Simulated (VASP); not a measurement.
Write the native input for VASP 6.6.1 that does the following.

| Property | Result |
| --- | --- |
| Task | single point |
| Functional | PBE |
| Potentials or basis | VASP PAW PBE potentials, release 64 (Sr_sv, V_sv, O) |
| Cutoff | 520 eV |
| k mesh | 8 × 8 × 8 |
| Occupations | gaussian, width 0.05 eV |
| Spin | no spin polarisation |
| Dipole correction | no |
| Further INCAR settings | ALGO = Normal; EDIFF = 1e-07; NBANDS = 28 |

The structure of SrVO3 lies in POSCAR:

```
SrVO3
1.0
    3.8579762213      0.0000000000      0.0000000000
    0.0000000000      3.8579762213      0.0000000000
    0.0000000000      0.0000000000      3.8579762213
Sr V O
1 1 3
Direct
    0.5000000000      0.5000000000      0.5000000000
    0.0000000000      0.0000000000      0.0000000000
    0.5000000000      0.0000000000      0.0000000000
    0.0000000000      0.5000000000      0.0000000000
    0.0000000000      0.0000000000      0.5000000000
```

One way to write it, as run:

INCAR

```
SYSTEM = SrVO3
PREC     = Accurate       ! precision mode
ENCUT    = 520            ! plane-wave cutoff, eV
EDIFF    = 1E-7           ! SCF threshold, eV
ISMEAR   = 0              ! smearing method
SIGMA    = 0.05           ! smearing width, eV
LREAL    = .FALSE.        ! projectors in reciprocal space
LASPH    = .TRUE.         ! aspherical terms in the spheres
NELM     = 60             ! most SCF steps
ALGO     = Normal         ! electronic algorithm
ISIF     = 2              ! what is computed and relaxed
LWAVE    = .FALSE.        ! write WAVECAR
LCHARG   = .TRUE.         ! write CHGCAR
GGA      = PE             ! functional
LELF     = .TRUE.         ! ELF
LVHAR    = .TRUE.       
NBANDS   = 28             ! bands
```

KPOINTS

```
Automatic mesh
0
G
  8 8 8
  0 0 0
```

Potentials or basis: VASP PAW PBE potentials, release 64 (Sr_sv, V_sv, O).

Run with:

```console
$ cat potpaw_PBE.64/Sr_sv/POTCAR potpaw_PBE.64/V_sv/POTCAR potpaw_PBE.64/O/POTCAR > POTCAR
$ mpirun -np 1 vasp_std > vasp.out
```

Results of the run:

```yaml
Pressure: 0.8 GPa
Band_gap_on_the_k_mesh: zero (an odd number of electrons rules out a gap without spin polarisation)
```

Caveat: an odd number of electrons without spin polarisation forces a metal; a magnetic or distorted state may lie lower; the run has no spin polarisation; semilocal functionals often make such compounds metallic where correlation or magnetic order opens a gap, which also shifts bond lengths.

It took 2.3 min on 1 thread of Intel Xeon 8259CL, with other jobs on the host, peak memory 0.21 GiB.
